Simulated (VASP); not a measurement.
# TaTe2MoSe2 (an interface model) in VASP: single point with PBEsol+D3(BJ)

Aim: the single point of TaTe2MoSe2 (an interface model) with PBEsol+D3(BJ).

Everything below comes from runs of VASP 6.6.1. Logs are shortened: lines on timing, memory, paths and dates and some standing lists are left out, and cuts for length are marked.

## 1. The cell of the first run

The cell holds layers of an interface, 6 atoms: a = 3.392 Å, b = 3.392 Å, c = 25.160 Å, α = 90.00°, β = 90.00°, γ = 120.00°.

## 2. Single point, PBEsol+D3(BJ)

INCAR

```
SYSTEM = TaTe2MoSe2
PREC     = Accurate       ! precision mode
ENCUT    = 400            ! plane-wave cutoff, eV
EDIFF    = 1E-6           ! SCF threshold, eV
ISMEAR   = 0              ! smearing method
SIGMA    = 0.04           ! smearing width, eV
LREAL    = .FALSE.        ! projectors in reciprocal space
LASPH    = .TRUE.         ! aspherical terms in the spheres
NELM     = 120            ! most SCF steps
ALGO     = Normal         ! electronic algorithm
ISIF     = 2              ! what is computed and relaxed
LWAVE    = .FALSE.        ! write WAVECAR
LCHARG   = .TRUE.         ! write CHGCAR
LDIPOL   = .TRUE.       
IDIPOL   = 3            
DIPOL    = 0.5 0.5 0.503
GGA      = PS             ! functional
IVDW     = 12             ! dispersion correction
LELF     = .TRUE.         ! ELF
LVHAR    = .TRUE.       
LVACPOTAV= .TRUE.       
NBANDS   = 34             ! bands
GGA_COMPAT= .FALSE.      
NELMDL   = -8
```

KPOINTS

```
Automatic mesh
0
G
  12 12 1
  0 0 0
```

POSCAR

```
TaTe2MoSe2
1.0
    3.3921900738      0.0000000000      0.0000000000
   -1.6960950369      2.9377227784      0.0000000000
    0.0000000000      0.0000000000     25.1600000000
Te Mo Se Ta
2 1 2 1
Direct
    0.6666666667      0.3333333333      0.3023388838
    0.6666666667      0.3333333333      0.4484685267
    0.3333333333      0.6666666667      0.3752811544
    0.3333333333      0.6666666667      0.5638670727
    0.3333333333      0.6666666667      0.6966856365
    0.6666666667      0.3333333333      0.6300518896
```

Potentials or basis: VASP PAW PBE potentials, release 64 (Te, Mo_sv, Se, Ta_pv).

Started as:

```console
$ cat potpaw_PBE.64/Te/POTCAR potpaw_PBE.64/Mo_sv/POTCAR potpaw_PBE.64/Se/POTCAR potpaw_PBE.64/Ta_pv/POTCAR > POTCAR
$ mpirun -np 1 vasp_std > vasp.out
```

OUTCAR:

```text
SYSTEM = TaTe2MoSe2
   PREC = Accurate
   ENCUT = 400
   EDIFF = 1E-6
   ISMEAR = 0
   LREAL = .FALSE.
   LASPH = .TRUE.
   NELM = 120
   ISIF = 2
   GGA = PS
   IVDW = 12
   NELMDL = -8
 IVDW          = 12

 ion  position               nearest neighbor table
   1  0.667  0.333  0.302-   3 2.68   3 2.68   3 2.68   2 3.68
   2  0.667  0.333  0.448-   3 2.69   3 2.69   3 2.69   1 3.68
   3  0.333  0.667  0.375-   1 2.68   1 2.68   1 2.68   2 2.69   2 2.69   2 2.69
   4  0.333  0.667  0.564-   6 2.57   6 2.57   6 2.57
   5  0.333  0.667  0.697-   6 2.58   6 2.58   6 2.58
   6  0.667  0.333  0.630-   4 2.57   4 2.57   4 2.57   5 2.58   5 2.58   5 2.58

  LATTYP: Found a hexagonal cell.
 ALAT       =     3.3921900738
 C/A-ratio  =     7.4170372098

  Lattice vectors:

 A1 = (   3.3921900738,   0.0000000000,   0.0000000000)
 A2 = (  -1.6960950369,   2.9377227784,   0.0000000000)
 A3 = (   0.0000000000,   0.0000000000,  25.1600000000)

Analysis of symmetry for initial positions (statically):
=====================================================================
 Subroutine PRICEL returns:
 Original cell was already a primitive cell.

 Routine SETGRP: Setting up the symmetry group for a
 hexagonal supercell.

 Subroutine GETGRP returns: Found  6 space group operations
 (whereof  6 operations were pure point group operations)
 out of a pool of 24 trial point group operations.

The static configuration has the point symmetry C_3v.

Analysis of symmetry for dynamics (positions and initial velocities):
=====================================================================
 Subroutine PRICEL returns:
 Original cell was already a primitive cell.

 Routine SETGRP: Setting up the symmetry group for a
 hexagonal supercell.

 Subroutine GETGRP returns: Found  6 space group operations
 (whereof  6 operations were pure point group operations)
 out of a pool of 24 trial point group operations.

The dynamic configuration has the point symmetry C_3v.

 Subroutine INISYM returns: Found  6 space group operations
 (whereof  6 operations are pure point group operations),
 and found     1 'primitive' translations

----------------------------------------------------------------------------------------

                                     Primitive cell

  volume of cell :     250.7273

  direct lattice vectors                    reciprocal lattice vectors
     3.392190074  0.000000000  0.000000000     0.294794802  0.170199858  0.000000000
    -1.696095037  2.937722778  0.000000000     0.000000000  0.340399716  0.000000000
     0.000000000  0.000000000 25.160000000     0.000000000  0.000000000  0.039745628

  length of vectors
     3.392190074  3.392190074 25.160000000     0.340399716  0.340399716  0.039745628

  position of ions in fractional coordinates (direct lattice)
     0.666666667  0.333333333  0.302338884
     0.666666667  0.333333333  0.448468527
     0.333333333  0.666666667  0.375281154
     0.333333333  0.666666667  0.563867073
     0.333333333  0.666666667  0.696685636
     0.666666667  0.333333333  0.630051890

  ion indices of the primitive-cell ions
   primitive index   ion index
                 1           1
                 2           2
                 3           3
                 4           4
                 5           5
                 6           6

----------------------------------------------------------------------------------------

 KPOINTS: Automatic mesh

Automatic generation of k-mesh.
 Grid dimensions read from file:
 generate k-points for:   12   12    1

 Generating k-lattice:

  Cartesian coordinates                     Fractional coordinates (reciprocal lattice)
     0.024566233  0.014183322  0.000000000     0.083333333 -0.000000000  0.000000000
     0.000000000  0.028366643  0.000000000     0.000000000  0.083333333  0.000000000
     0.000000000  0.000000000  0.039745628     0.000000000  0.000000000  1.000000000

  Length of vectors
     0.028366643  0.028366643  0.039745628

  Shift w.r.t. Gamma in fractional coordinates (k-lattice)
     0.000000000  0.000000000  0.000000000

 Subroutine IBZKPT returns following result:
 ===========================================

 Found     19 irreducible k-points:

 Following reciprocal coordinates:
            Coordinates               Weight
  0.000000  0.000000  0.000000      1.000000
  0.083333  0.000000  0.000000      6.000000
  0.166667  0.000000  0.000000      6.000000
  0.250000 -0.000000  0.000000      6.000000
  0.333333  0.000000  0.000000      6.000000
  0.416667  0.000000  0.000000      6.000000
[... 11 lines left out ...]
  0.333333  0.250000  0.000000     12.000000
  0.333333  0.333333  0.000000      2.000000
   k-points           NKPTS =     19   k-points in BZ     NKDIM =     19   number of bands    NBANDS=     34
   number of dos      NEDOS =    301   number of ions     NIONS =      6
   total plane-waves  NPLWV =  96768
   dimension x,y,z NGX =    24 NGY =   24 NGZ =  168
   dimension x,y,z NGXF=    48 NGYF=   48 NGZF=  336
   ions per type =               2   1   2   1
   NGX,Y,Z   is equivalent  to a cutoff of  11.76, 11.76, 11.10 a.u.
   NGXF,Y,Z  is equivalent  to a cutoff of  23.52, 23.52, 22.20 a.u.
 SYSTEM =  TaTe2MoSe2
   PREC   = accura    normal or accurate (medium, high low for compatibility)
   ISTART =      0    job   : 0-new  1-cont  2-samecut
   ICHARG =      2    charge: 1-file 2-atom 10-const
   ISPIN  =      1    spin polarized calculation?
   LNONCOLLINEAR =      F non collinear calculations
   LSORBIT =      F    spin-orbit coupling
   LASPH  =      T    aspherical Exc in radial PAW
   ENCUT  =  400.0 eV  29.40 Ry    5.42 a.u.   5.53  5.53 41.03*2*pi/ulx,y,z
   NELM   =    120;   NELMIN=  2; NELMDL= -8     # of ELM steps
   EDIFF  = 0.1E-05   stopping-criterion for ELM
   LREAL  =      F    real-space projection
   EDIFFG = 0.1E-04   stopping-criterion for IOM
   NSW    =      0    number of steps for IOM
   IBRION =     -1    ionic relax: 0-MD 1-quasi-New 2-CG
   NFREE  =      0    steps in history (QN), initial steepest desc. (CG)
   ISIF   =      2    stress and relaxation
   ISYM   =      2    0-nonsym 1-usesym 2-fastsym
   POTIM  = 0.5000    time-step for ionic-motion
   TEBEG  =    0.0;   TEEND  =   0.0 temperature during run
   PSTRESS=    0.0 pullay stress
   NELECT =      49.0000    total number of electrons
   NUPDOWN=      -1.0000    fix difference up-down
   EMIN   =  10.00;   EMAX   =-10.00  energy-range for DOS
   EFERMI =   0.00;   METHOD = LEGACY
   ISMEAR =     0;   SIGMA  =   0.04  broadening in eV -4-tet -1-fermi 0-gaus
   EFERMI_NEDOS =   21; number of points for ismear=-14 and -15
   IALGO  =     38    algorithm
   IMIX   =      4    mixing-type and parameters
     AMIX     =   0.40;   BMIX     =  1.00
     AMIX_MAG =   1.60;   BMIX_MAG =  1.00
  volume/ion in A,a.u.               =      41.79       282.00
  Fermi-wavevector in a.u.,A,eV,Ry     =   0.950035  1.795306 12.280165  0.902567
  Thomas-Fermi vector in A             =   2.078374
   LORBIT       =      0    0 simple, 1 ext, 2 COOP (PROOUT), +10 PAW based schemes
   GGA     = PS    functional components
   LHFCALC =     F    Hartree Fock is set to
   AEXX    =    0.0000 exact exchange contribution
   IVDW    =    12    specifies the selected vdW correction
   LEPSILON=     F    determine dielectric tensor
   LRPA    =     F    only Hartree local field effects (RPA)
 non-spin polarized calculation
 Gauss-broadening in eV      SIGMA  =   0.04
  energy-cutoff  :      400.00
  volume of cell :      250.73
 maximum number of plane-waves:      4655
 NGX is ok and might be reduce to    24
   NGX = 11   NGY = 11   NGZ = 83

 dipolmoment           0.000000      0.000000     -0.017412 electrons x Angstroem

 number of electron      49.0000003 magnetization

 dipolmoment           0.000000      0.000000      0.041152 electrons x Angstroem

 Free energy of the ion-electron system (eV)
  ---------------------------------------------------
  ext. energy  EPLUGINS =         0.00000000
  ---------------------------------------------------
  free energy    TOTEN  =       -42.29106622 eV

  energy without entropy =      -42.28950986  energy(sigma->0) =      -42.29028804

 E-fermi :   1.1254     XC(G=0):  -6.1138

 val. band max:        1.0840043313   @ k =   0.4167   0.0833   0.0000
 cond. band min:       1.1337714438   @ k =   0.5000  -0.0000   0.0000
 fundamental gap:      0.0497671125
 Fermi energy:         1.1253718918

 k-point     1 :       0.0000    0.0000    0.0000
  band No.  band energies     occupation
      1     -59.3757      2.00000
      2     -33.6516      2.00000
      3     -33.4120      2.00000
      4     -33.4120      2.00000
      5     -33.2734      2.00000
      6     -33.1762      2.00000
[... 26 lines left out ...]
     33       4.9983      0.00000
     34       5.3918      0.00000

 k-point     2 :       0.0833    0.0000    0.0000
  band No.  band energies     occupation
      1     -59.3746      2.00000
      2     -33.6486      2.00000
      3     -33.4251      2.00000
      4     -33.4150      2.00000
      5     -33.2699      2.00000
      6     -33.1933      2.00000
[... 26 lines left out ...]
     33       4.8376      0.00000
     34       5.5510      0.00000

 k-point     3 :       0.1667    0.0000    0.0000
  band No.  band energies     occupation
      1     -59.3716      2.00000
      2     -33.6406      2.00000
      3     -33.4608      2.00000
      4     -33.4232      2.00000
      5     -33.2604      2.00000
      6     -33.2400      2.00000
[... 26 lines left out ...]
     33       5.2168      0.00000
     34       5.9044      0.00000
[... 519 lines left out ...]
 k-point    18 :       0.3333    0.2500    0.0000
  band No.  band energies     occupation
      1     -59.3577      2.00000
      2     -33.6040      2.00000
      3     -33.5716      2.00000
      4     -33.5127      2.00000
      5     -33.3838      2.00000
      6     -33.3065      2.00000
[... 26 lines left out ...]
     33       6.1422      0.00000
     34       6.6469      0.00000

 k-point    19 :       0.3333    0.3333    0.0000
  band No.  band energies     occupation
      1     -59.3572      2.00000
      2     -33.6024      2.00000
      3     -33.5571      2.00000
      4     -33.5354      2.00000
      5     -33.3657      2.00000
      6     -33.3350      2.00000
[... 26 lines left out ...]
     33       6.3096      0.00000
     34       6.4920      0.00000

------------------------ aborting loop because EDIFF is reached ----------------------------------------

 Edisp (eV)   -2.50189

 E8    (eV) :    -1.7359

  FORCE on cell =-STRESS in cart. coord.  units (eV):
  Direction    XX          YY          ZZ          XY          YZ          ZX
  --------------------------------------------------------------------------------------
  -------------------------------------------------------------------------------------
  Total       0.49479     0.49479     0.12893    -0.00000     0.00000     0.00000
  in kB       3.16179     3.16179     0.82387    -0.00000     0.00000     0.00000
  external pressure =        2.38 kB  Pullay stress =        0.00 kB

 VOLUME and BASIS-vectors are now :
 -----------------------------------------------------------------------------
  energy-cutoff  :      400.00
  volume of cell :      250.73
      direct lattice vectors                 reciprocal lattice vectors
     3.392190074  0.000000000  0.000000000     0.294794802  0.170199858  0.000000000
    -1.696095037  2.937722778  0.000000000     0.000000000  0.340399716  0.000000000
     0.000000000  0.000000000 25.160000000     0.000000000  0.000000000  0.039745628

 POSITION                                       TOTAL-FORCE (eV/Angst)
 -----------------------------------------------------------------------------------
      1.69610      0.97924      7.60685         0.000000     -0.000000     -0.031795
      1.69610      0.97924     11.28347         0.000000     -0.000000      0.032470
     -0.00000      1.95848      9.44207        -0.000000     -0.000000      0.000371
     -0.00000      1.95848     14.18690         0.000000     -0.000000     -0.048594
     -0.00000      1.95848     17.52861         0.000000     -0.000000      0.053795
      1.69610      0.97924     15.85211        -0.000000      0.000000     -0.006246
 -----------------------------------------------------------------------------------
    total drift:                                0.000000      0.000000      0.000977

  FREE ENERGIE OF THE ION-ELECTRON SYSTEM (eV)
  ---------------------------------------------------
  free  energy   TOTEN  =       -44.7929562510 eV

  energy  without entropy=      -44.7913998964  energy(sigma->0) =      -44.79217807

 vacuum level on the upper side and lower side of the slab         6.646         5.899
```

Wall time 5.9 min (1 thread of Intel Xeon 8481C, shared host); peak memory 0.39 GiB.

What came out:

```yaml
Free_energy: -44.7930 eV
Largest_force: 0.054 eV/Å
Band_gap_on_the_k_mesh: zero (an odd number of electrons rules out a gap without spin polarisation)
Dispersion_energy_per_atom: -0.417 eV
```

Forces on the atoms (eV/Å):
```
Te   0.000  0.000 -0.032
Te   0.000  0.000  0.032
Mo   0.000  0.000  0.000
Se   0.000  0.000 -0.049
Se   0.000  0.000  0.054
Ta   0.000  0.000 -0.006
```

Caveat: the PAW data sets were made with another functional, which shifts forces and pressure a little; spin-orbit coupling is left out, which moves the levels of the heavy elements; an odd number of electrons without spin polarisation forces a metal; a magnetic or distorted state may lie lower.

The gap in the log of VASP goes by the Fermi energy; the results here count the filled bands.